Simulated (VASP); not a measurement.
Wanted: the native input for a VASP 6.6.1 run.

| Property | Result |
| --- | --- |
| Task | relaxation of cell and atoms |
| Functional | PBE |
| Potentials or basis | VASP PAW PBE potentials, release 64 (Pr_3, F), 4f in core |
| Cutoff | 600 eV |
| k mesh | 8 × 8 × 8 |
| Occupations | gaussian, width 0.1 eV |
| Spin | no spin polarisation |
| Dipole correction | no |
| Mended | yes |
| Further INCAR settings | ALGO = Normal; EDIFF = 1e-07; IBRION = 2; EDIFFG = -0.01; NSW = 100; ISIF = 3 |

The structure of Pr2F lies in POSCAR:

```
Pr2F
1.0
    5.5842267649      0.0000000000      0.0000000000
    0.0000000000      5.5842267649      0.0000000000
    0.0000000000      0.0000000000      5.5842267649
Pr F
4 2
Direct
    0.2500000000      0.2500000000      0.2500000000
    0.7500000000      0.7500000000      0.2500000000
    0.2500000000      0.7500000000      0.7500000000
    0.7500000000      0.2500000000      0.7500000000
    0.0000000000      0.0000000000      0.0000000000
    0.5000000000      0.5000000000      0.5000000000
```

The cell was built from a structure type or drawn by symmetry, and may not be a known phase.

The input as run:

INCAR

```
  ALGO = Normal
  EDIFF = 1E-7
  EDIFFG = -0.01
  ENCUT = 600
  GGA = PE
  GGA_COMPAT = F
  IBRION = 2
  ISIF = 3
  ISMEAR = 0
  LASPH = T
  LCHARG = F
  LMAXMIX = 6
  LREAL = F
  LWAVE = F
  NELM = 200
  NELMIN = 4
  NSW = 100
  PREC = Accurate
  SIGMA = 0.1
```

KPOINTS

```
k-points
0
Gamma
  8 8 8
```

Potentials or basis: VASP PAW PBE potentials, release 64 (Pr_3, F), 4f in core.

Run with:

```console
$ cat potpaw_PBE.64/Pr_3/POTCAR potpaw_PBE.64/F/POTCAR > POTCAR
$ mpirun -np 1 vasp_std > vasp.out
```

It gave:

```yaml
Relaxed_volume: 28.83 Å³/atom
Relaxed_cell: a = 5.572 Å, b = 5.572 Å, c = 5.572 Å, α = 90.00°, β = 90.00°, γ = 90.00°
Space_group_after_relaxing_to_0.1_Å: Pn-3m (No. 224)
Energy_gained_by_relaxing: 0.2 meV/atom
Ionic_steps: 3
Pressure_after_relaxing: 0.0 GPa
Band_gap_on_the_k_mesh: zero (bands 29 and 30 overlap by 2.03 eV)
```

Caveat: spin-orbit coupling is left out, which moves the levels of the heavy elements; the 4f electrons are frozen in the core, so they carry no moment and show no levels; the run has no spin polarisation.

Run time: 5.5 min on 1 thread of Intel(R) Xeon(R) 6975P-C (Granite Rapids) (shared host), peak memory 0.46 GiB.
